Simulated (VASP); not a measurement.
Input of a VASP 6.6.1 run:

Contents of INCAR:

```
  ALGO = Fast
  EDIFF = 1E-7
  ENCUT = 520
  GGA = PS
  ISIF = 2
  ISMEAR = 0
  LASPH = T
  LCHARG = T
  LELF = T
  LREAL = F
  LVHAR = T
  LWAVE = F
  NBANDS = 32
  NELM = 80
  PREC = Accurate
  SIGMA = 0.1
```

KPOINTS

```
k-points
0
Gamma
  18 18 4
```

POSCAR

```
Cd
1.0
    2.9422773114      0.0000000000      0.0000000000
   -1.4711386557      2.5480868967      0.0000000000
    0.0000000000      0.0000000000     11.2819031365
Cd
4
Direct
    0.0000000000      0.0000000000      0.0000000000
    0.3333333333      0.6666666667      0.2500000000
    0.0000000000      0.0000000000      0.5000000000
    0.6666666667      0.3333333333      0.7500000000
```

Potentials or basis: VASP PAW PBE potentials, release 64 (Cd).

Launch:

```sh
$ cat potpaw_PBE.64/Cd/POTCAR > POTCAR
$ mpirun -np 1 vasp_std > vasp.out
```

Task: Predict the band gap on the k mesh.

Result: Zero (bands 24 and 25 overlap by 4.90 eV).

Task: What does it give for the pressure?

Result: 0.4 GPa.

Stress tensor (GPa, compression positive):
```
0.49 0.00 0.00
0.00 0.49 0.00
0.00 0.00 0.16
```

Caveat: the PAW data sets were made with another functional, which shifts forces and pressure a little.

Run time: the PBEsol single point behind this (4 atoms in its input) took 1.9 min of wall time on one MPI rank of Intel Xeon 6975P-C (Granite Rapids). The host was shared, so the time is rough.
